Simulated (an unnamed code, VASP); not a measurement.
**Al4Ni3Pd: VASP beside the unnamed code**

File INCAR:

```
PREC = Accurate
ENCUT = 600
EDIFF = 1E-6
ISMEAR = 0
SIGMA = 0.1
LREAL = False
LASPH = True
NELM = 200
ALGO = Normal
ISIF = 2
LWAVE = False
LCHARG = True
LMAXMIX = 4
LDAU = True
LDAUTYPE = 2
LDAUL = -1 2 -1
LDAUU = 0 5 0
LDAUJ = 0 0 0
LDAUPRINT = 1
GGA = PE
LELF = True
LVHAR = True
NBANDS = 36
GGA_COMPAT = False
```

KPOINTS

```
regular mesh
0
Gamma
  12 12 4
```

POSCAR

```
Al4Ni3Pd
1.0
    2.8351640894      0.0000000000      0.0000000000
    0.0000000000      2.8351640894      0.0000000000
    0.0000000000      0.0000000000     11.5288734295
Al Ni Pd
4 3 1
Direct
    0.0000000000      0.0000000000      0.8595084677
    0.0000000000      0.0000000000      0.1404915323
    0.0000000000      0.0000000000      0.3799442749
    0.0000000000      0.0000000000      0.6200557251
    0.5000000000      0.5000000000      0.2601578805
    0.5000000000      0.5000000000      0.5000000000
    0.5000000000      0.5000000000      0.7398421195
    0.5000000000      0.5000000000      0.0000000000
```

Input for the unnamed code:

```yaml
crystal:
  lattice:
    - [2.8351640894, 0.0, 0.0]
    - [0.0, 2.8351640894, 0.0]
    - [0.0, 0.0, 11.5288734295]
  atoms:
    - { symbol: Al, position: [0.0, 0.0, 0.8595084677] }
    - { symbol: Al, position: [0.0, 0.0, 0.1404915323] }
    - { symbol: Al, position: [0.0, 0.0, 0.3799442749] }
    - { symbol: Al, position: [0.0, 0.0, 0.6200557251] }
    - { symbol: Ni, position: [0.5, 0.5, 0.2601578805] }
    - { symbol: Ni, position: [0.5, 0.5, 0.5] }
    - { symbol: Ni, position: [0.5, 0.5, 0.7398421195] }
    - { symbol: Pd, position: [0.5, 0.5, 0.0] }
basis:
  ecutwfc: 420
  xc_grid: 4
kpoints:
  mp_grid: { grid: [12, 12, 4] }
hamiltonian:
  xc: pbe
  hubbard: { sites: [{ species: Ni, l: d, u_eff: 5.0 }], double_counting: fll }
scf:
  occupations: { method: gaussian, width: 0.1 }
output:
  forces: true
  eigenvalues: true
  stress: true
```

Alike in both runs: task single point; functional PBE; k mesh 12 × 12 × 4; occupations gaussian, width 0.1 eV; no spin polarisation; Hubbard terms Ni d U = 5.0 eV.

|  | VASP | unnamed code |
| --- | --- | --- |
| version | VASP 6.6.1 | unnamed code |
| potentials or method | VASP PAW PBE potentials, release 64 (Al, Ni, Pd), cutoff 600 eV | scalar-relativistic, plane waves, PAW |
| valence electrons in the cell | 52 | 84 |

The unnamed code gave:

* gap on the k mesh at the Fermi level (eV): none
* pressure (GPa): 17.3
* traceless stress, the component that is largest in VASP (GPa): -0.23
* rms of the force components (eV/Å): 0.041

Problem. What did VASP give for the same quantities?

Solution. gap on the k mesh at the Fermi level (eV): none; pressure (GPa): 12.4; traceless stress, the component that is largest in VASP (GPa): -0.17; rms of the force components (eV/Å): 0.109.

The programs project onto different local orbitals, so the same U acts differently, and such runs can settle in different states. Atom by atom the forces differ by 0.077 eV/Å (rms over components). A gap of «none» marks a metal or a gap that the smearing closes. VASP's potentials hold 52 valence electrons a cell and the unnamed code's 84, so a difference there can come from the potentials and not from the codes. The unnamed code's warnings: filled band counts differ across k points.

How long it took:

|  | VASP | unnamed code |
| --- | --- | --- |
| wall time | not given | 31 s |
| run on | 1 core | 1 thread |
| processor | Intel Xeon 8259CL | Intel Xeon Platinum 8488C (Sapphire Rapids) |
| launch command | `mpirun -np 1 vasp_std > vasp.out` | `dft run input.yaml --threads 1 --pin off --max-ram 2560MiB --backend cpu --events-out ev --progress --plain --runs-dir out` |

Each time is that of a single run on a shared host, so it is rough. A time includes anything else that the run computed. The unnamed code was a development build.
